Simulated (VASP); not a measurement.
# Zn2CdSe3 (P3m1) in VASP: notebook

Runs on Zn2CdSe3. Level: PBE. Tasks: single point.

Program: VASP 6.6.1. These are calculated values, not measurements. Logs are shortened: lines on timing, memory, paths and dates and some standing lists are left out, and cuts for length are marked.

**1. The cell of the first run**

It takes space group P3m1 (No. 156, trigonal). Conventional cell: a = 4.194 Å, b = 4.194 Å, c = 10.148 Å, α = 90.00°, β = 90.00°, γ = 120.00°. Within 3.3 Å of Zn (site symmetry 3m) lie 4 Se at 2.47 to 2.54 Å. Zn (site symmetry 3m) has 4 Se at 2.46 to 2.54 Å within 3.2 Å. Cd (site symmetry 3m) has 4 Se at 2.64 to 2.66 Å within 3.5 Å. Se (site symmetry 3m) has 3 Zn at 2.54 Å and 1 Cd at 2.66 Å within 3.3 Å. Se (site symmetry 3m) has 1 Zn at 2.46 Å and 3 Cd at 2.64 Å within 3.2 Å. Se (site symmetry 3m) has 4 Zn at 2.47 to 2.54 Å within 3.3 Å.

**2. Single point, PBE**

The input, INCAR:

```
SYSTEM = Zn2CdSe3
PREC     = Accurate       ! precision mode
ENCUT    = 500            ! plane-wave cutoff, eV
EDIFF    = 1E-6           ! SCF threshold, eV
ISMEAR   = 0              ! smearing method
SIGMA    = 0.15           ! smearing width, eV
LREAL    = .False.        ! projectors in reciprocal space
LASPH    = .True.         ! aspherical terms in the spheres
NELM     = 120            ! most SCF steps
ALGO     = Normal         ! electronic algorithm
ISIF     = 2              ! what is computed and relaxed
LWAVE    = .False.        ! write WAVECAR
LCHARG   = .False.        ! write CHGCAR
GGA      = PE             ! functional
NBANDS   = 36             ! bands
GGA_COMPAT= .False.
```

The input, KPOINTS:

```
regular mesh
0
Gamma
  3 3 2
  0 0 0
```

The input, POSCAR:

```
Zn2CdSe3
1.0
    4.1935119280      0.0000000000      0.0000000000
   -2.0967559640      3.6316878607      0.0000000000
    0.0000000000      0.0000000000     10.1480565886
Zn Cd Se
2 1 3
Direct
    0.3333333333      0.6666666667      0.3404207055
    0.6666666667      0.3333333333      0.6578367391
    0.0000000000      0.0000000000      0.0030317632
    0.0000000000      0.0000000000      0.2652713688
    0.6666666667      0.3333333333      0.9000524588
    0.3333333333      0.6666666667      0.5833869645
```

Potentials or basis: VASP PAW PBE potentials, release 64 (Zn, Cd, Se).

The run is started by

```console
$ cat potpaw_PBE.64/Zn/POTCAR potpaw_PBE.64/Cd/POTCAR potpaw_PBE.64/Se/POTCAR > POTCAR
$ mpirun -np 1 vasp_std > vasp.out
```

OUTCAR:

```text
SYSTEM = Zn2CdSe3
   PREC = Accurate
   ENCUT = 500
   EDIFF = 1E-6
   ISMEAR = 0
   LREAL = .False.
   LASPH = .True.
   NELM = 120
   ISIF = 2
   GGA = PE

 ion  position               nearest neighbor table
   1  0.333  0.667  0.340-   6 2.47   4 2.54   4 2.54   4 2.54
   2  0.667  0.333  0.658-   5 2.46   6 2.54   6 2.54   6 2.54
   3  0.000  0.000  0.003-   5 2.64   5 2.64   5 2.64   4 2.66
   4  0.000  0.000  0.265-   1 2.54   1 2.54   1 2.54   3 2.66
   5  0.667  0.333  0.900-   2 2.46   3 2.64   3 2.64   3 2.64
   6  0.333  0.667  0.583-   1 2.47   2 2.54   2 2.54   2 2.54

  LATTYP: Found a hexagonal cell.
 ALAT       =     4.1935119280
 C/A-ratio  =     2.4199422257

  Lattice vectors:

 A1 = (   4.1935119280,   0.0000000000,   0.0000000000)
 A2 = (  -2.0967559640,   3.6316878607,   0.0000000000)
 A3 = (   0.0000000000,   0.0000000000,  10.1480565886)

Analysis of symmetry for initial positions (statically):
=====================================================================
 Subroutine PRICEL returns:
 Original cell was already a primitive cell.

 Routine SETGRP: Setting up the symmetry group for a
 hexagonal supercell.

 Subroutine GETGRP returns: Found  6 space group operations
 (whereof  6 operations were pure point group operations)
 out of a pool of 24 trial point group operations.

The static configuration has the point symmetry C_3v.

Analysis of symmetry for dynamics (positions and initial velocities):
=====================================================================
 Subroutine PRICEL returns:
 Original cell was already a primitive cell.

 Routine SETGRP: Setting up the symmetry group for a
 hexagonal supercell.

 Subroutine GETGRP returns: Found  6 space group operations
 (whereof  6 operations were pure point group operations)
 out of a pool of 24 trial point group operations.

The dynamic configuration has the point symmetry C_3v.

 Subroutine INISYM returns: Found  6 space group operations
 (whereof  6 operations are pure point group operations),
 and found     1 'primitive' translations

----------------------------------------------------------------------------------------

                                     Primitive cell

  volume of cell :     154.5501

  direct lattice vectors                    reciprocal lattice vectors
     4.193511928  0.000000000  0.000000000     0.238463612  0.137677030  0.000000000
    -2.096755964  3.631687861  0.000000000     0.000000000  0.275354061  0.000000000
     0.000000000  0.000000000 10.148056589     0.000000000  0.000000000  0.098541035

  length of vectors
     4.193511928  4.193511928 10.148056589     0.275354061  0.275354061  0.098541035

  position of ions in fractional coordinates (direct lattice)
     0.333333333  0.666666667  0.340420706
     0.666666667  0.333333333  0.657836739
     0.000000000  0.000000000  0.003031763
     0.000000000  0.000000000  0.265271369
     0.666666667  0.333333333  0.900052459
     0.333333333  0.666666667  0.583386965

  ion indices of the primitive-cell ions
   primitive index   ion index
                 1           1
                 2           2
                 3           3
                 4           4
                 5           5
                 6           6

----------------------------------------------------------------------------------------

 KPOINTS: regular mesh

Automatic generation of k-mesh.
 Grid dimensions read from file:
 generate k-points for:    3    3    2

 Generating k-lattice:

  Cartesian coordinates                     Fractional coordinates (reciprocal lattice)
     0.079487871  0.045892343  0.000000000     0.333333333 -0.000000000  0.000000000
     0.000000000  0.091784687  0.000000000     0.000000000  0.333333333  0.000000000
     0.000000000  0.000000000  0.049270518     0.000000000  0.000000000  0.500000000

  Length of vectors
     0.091784687  0.091784687  0.049270518

  Shift w.r.t. Gamma in fractional coordinates (k-lattice)
     0.000000000  0.000000000  0.000000000

 Subroutine IBZKPT returns following result:
 ===========================================

 Found      6 irreducible k-points:

 Following reciprocal coordinates:
            Coordinates               Weight
  0.000000  0.000000  0.000000      1.000000
  0.333333 -0.000000  0.000000      6.000000
  0.333333  0.333333  0.000000      2.000000
  0.000000  0.000000  0.500000      1.000000
  0.333333 -0.000000  0.500000      6.000000
  0.333333  0.333333  0.500000      2.000000
   k-points           NKPTS =      6   k-points in BZ     NKDIM =      6   number of bands    NBANDS=     36
   number of dos      NEDOS =    301   number of ions     NIONS =      6
   total plane-waves  NPLWV =  81920
   dimension x,y,z NGX =    32 NGY =   32 NGZ =   80
   dimension x,y,z NGXF=    64 NGYF=   64 NGZF=  160
   ions per type =               2   1   3
   NGX,Y,Z   is equivalent  to a cutoff of  12.69, 12.69, 13.11 a.u.
   NGXF,Y,Z  is equivalent  to a cutoff of  25.37, 25.37, 26.21 a.u.
 SYSTEM =  Zn2CdSe3
   PREC   = accura    normal or accurate (medium, high low for compatibility)
   ISTART =      0    job   : 0-new  1-cont  2-samecut
   ICHARG =      2    charge: 1-file 2-atom 10-const
   ISPIN  =      1    spin polarized calculation?
   LNONCOLLINEAR =      F non collinear calculations
   LSORBIT =      F    spin-orbit coupling
   LASPH  =      T    aspherical Exc in radial PAW
   ENCUT  =  500.0 eV  36.75 Ry    6.06 a.u.   7.65  7.65 18.50*2*pi/ulx,y,z
   NELM   =    120;   NELMIN=  2; NELMDL= -5     # of ELM steps
   EDIFF  = 0.1E-05   stopping-criterion for ELM
   LREAL  =      F    real-space projection
   EDIFFG = 0.1E-04   stopping-criterion for IOM
   NSW    =      0    number of steps for IOM
   IBRION =     -1    ionic relax: 0-MD 1-quasi-New 2-CG
   NFREE  =      0    steps in history (QN), initial steepest desc. (CG)
   ISIF   =      2    stress and relaxation
   ISYM   =      2    0-nonsym 1-usesym 2-fastsym
   POTIM  = 0.5000    time-step for ionic-motion
   TEBEG  =    0.0;   TEEND  =   0.0 temperature during run
   PSTRESS=    0.0 pullay stress
   NELECT =      54.0000    total number of electrons
   NUPDOWN=      -1.0000    fix difference up-down
   EMIN   =  10.00;   EMAX   =-10.00  energy-range for DOS
   EFERMI =   0.00;   METHOD = LEGACY
   ISMEAR =     0;   SIGMA  =   0.15  broadening in eV -4-tet -1-fermi 0-gaus
   EFERMI_NEDOS =   21; number of points for ismear=-14 and -15
   IALGO  =     38    algorithm
   IMIX   =      4    mixing-type and parameters
     AMIX     =   0.40;   BMIX     =  1.00
     AMIX_MAG =   1.60;   BMIX_MAG =  1.00
  volume/ion in A,a.u.               =      25.76       173.83
  Fermi-wavevector in a.u.,A,eV,Ry     =   1.153054  2.178956 18.089403  1.329534
  Thomas-Fermi vector in A             =   2.289701
   LORBIT       =      0    0 simple, 1 ext, 2 COOP (PROOUT), +10 PAW based schemes
   GGA     = PE    functional components
   LHFCALC =     F    Hartree Fock is set to
   AEXX    =    0.0000 exact exchange contribution
   IVDW    =     0    specifies the selected vdW correction
   LEPSILON=     F    determine dielectric tensor
   LRPA    =     F    only Hartree local field effects (RPA)
 non-spin polarized calculation
 Gauss-broadening in eV      SIGMA  =   0.15
  energy-cutoff  :      500.00
  volume of cell :      154.55
 maximum number of plane-waves:      3955
 NGX is ok and might be reduce to    30

 number of electron      54.0000010 magnetization

 Free energy of the ion-electron system (eV)
  ---------------------------------------------------
  ext. energy  EPLUGINS =         0.00000000
  ---------------------------------------------------
  free energy    TOTEN  =       -17.09620090 eV

  energy without entropy =      -17.09614686  energy(sigma->0) =      -17.09617388

 E-fermi :   1.4483     XC(G=0):  -8.9280

 val. band max:        1.0853522437   @ k =   0.0000   0.0000   0.0000
 cond. band min:       1.7899351952   @ k =   0.0000   0.0000   0.0000
 fundamental gap:      0.7045829516
 Fermi energy:         1.4482549781

 k-point     1 :       0.0000    0.0000    0.0000
  band No.  band energies     occupation
      1     -11.7334      2.00000
      2     -11.3089      2.00000
      3     -11.1725      2.00000
      4      -6.7896      2.00000
      5      -6.7896      2.00000
      6      -6.6674      2.00000
[... 28 lines left out ...]
     35       7.1463      0.00000
     36       7.8086      0.00000

 k-point     2 :       0.3333   -0.0000    0.0000
  band No.  band energies     occupation
      1     -11.3372      2.00000
      2     -11.0827      2.00000
      3     -10.9984      2.00000
      4      -6.7031      2.00000
      5      -6.6614      2.00000
      6      -6.5526      2.00000
[... 28 lines left out ...]
     35       7.8855      0.00000
     36       8.1723      0.00000

 k-point     3 :       0.3333    0.3333    0.0000
  band No.  band energies     occupation
      1     -11.0231      2.00000
      2     -10.9880      2.00000
      3     -10.9835      2.00000
      4      -6.7149      2.00000
      5      -6.5475      2.00000
      6      -6.5381      2.00000
[... 28 lines left out ...]
     35       8.8506      0.00000
     36       9.0402      0.00000

 k-point     4 :       0.0000    0.0000    0.5000
  band No.  band energies     occupation
      1     -11.6744      2.00000
      2     -11.4629      2.00000
      3     -11.0761      2.00000
      4      -6.7896      2.00000
      5      -6.7896      2.00000
      6      -6.6591      2.00000
[... 28 lines left out ...]
     35       7.0555      0.00000
     36       7.3144      0.00000

 k-point     5 :       0.3333   -0.0000    0.5000
  band No.  band energies     occupation
      1     -11.3040      2.00000
      2     -11.1641      2.00000
      3     -10.9504      2.00000
      4      -6.7031      2.00000
      5      -6.6619      2.00000
      6      -6.5513      2.00000
[... 28 lines left out ...]
     35       8.1307      0.00000
     36       8.7722      0.00000

 k-point     6 :       0.3333    0.3333    0.5000
  band No.  band energies     occupation
      1     -11.0231      2.00000
      2     -10.9880      2.00000
      3     -10.9835      2.00000
      4      -6.7136      2.00000
      5      -6.5478      2.00000
      6      -6.5381      2.00000
[... 28 lines left out ...]
     35       7.6224      0.00000
     36       8.1274      0.00000

------------------------ aborting loop because EDIFF is reached ----------------------------------------

  FORCE on cell =-STRESS in cart. coord.  units (eV):
  Direction    XX          YY          ZZ          XY          YZ          ZX
  --------------------------------------------------------------------------------------
  -------------------------------------------------------------------------------------
  Total        0.2569894      0.2569894      0.2332513      0.0000000      0.0000000     -0.0000000
  in kB        2.6641368      2.6641368      2.4180506      0.0000000      0.0000000     -0.0000000
  external PRESSURE =       2.5821080 kB  Pullay stress =       0.0000000 kB

 VOLUME and BASIS-vectors are now :
 -----------------------------------------------------------------------------
  energy-cutoff  :      500.00
  volume of cell :      154.55
      direct lattice vectors                 reciprocal lattice vectors
     4.193511928  0.000000000  0.000000000     0.238463612  0.137677030  0.000000000
    -2.096755964  3.631687861  0.000000000     0.000000000  0.275354061  0.000000000
     0.000000000  0.000000000 10.148056589     0.000000000  0.000000000  0.098541035

 POSITION                                       TOTAL-FORCE (eV/Angst)
 -----------------------------------------------------------------------------------
     -0.00000      2.42113      3.45461        -0.000000      0.000000     -0.011979
      2.09676      1.21056      6.67576         0.000000      0.000000     -0.005132
      0.00000      0.00000      0.03077         0.000000      0.000000      0.029774
      0.00000      0.00000      2.69199        -0.000000     -0.000000     -0.002072
      2.09676      1.21056      9.13378        -0.000000      0.000000     -0.021921
     -0.00000      2.42113      5.92024         0.000000      0.000000      0.011331
 -----------------------------------------------------------------------------------
    total drift:                               -0.000000     -0.000001     -0.000132

  FREE ENERGIE OF THE ION-ELECTRON SYSTEM (eV)
  ---------------------------------------------------
  free  energy   TOTEN  =       -17.0962009035 eV

  energy  without entropy=      -17.0961468606  energy(sigma->0) =      -17.09617388
```

Wall time 90 s (1 thread of Intel Xeon 8481C, shared host); peak memory 0.27 GiB.

Results:

| Item | Value |
| --- | --- |
| Free energy | -17.0962 eV |
| Pressure | 0.3 GPa |
| Largest force | 0.030 eV/Å |
| Band gap on the k mesh | 0.70 eV |

Forces in eV/Å, atoms in the order of the input:
```
Zn   0.000  0.000 -0.012
Zn   0.000  0.000 -0.005
Cd   0.000  0.000  0.030
Se   0.000  0.000 -0.002
Se   0.000  0.000 -0.022
Se   0.000  0.000  0.011
```

Levels at points of the mesh, in eV from the valence-band top:
```
           k point  band 24  band 25  band 26  band 27  band 28  band 29  band 30  band 31
(0.00, 0.00, 0.00)    -0.62    -0.11     0.00     0.00     0.70     2.02     2.66     5.62
(0.00, 0.00, 0.50)    -0.46    -0.46    -0.10    -0.10     1.83     1.93     2.50     5.23
```

Caveat: the k points lie up to 0.58 Å⁻¹ apart; semilocal functionals underestimate gaps, and a narrow one can read as zero.

(Part 1 of 2 ends here.)
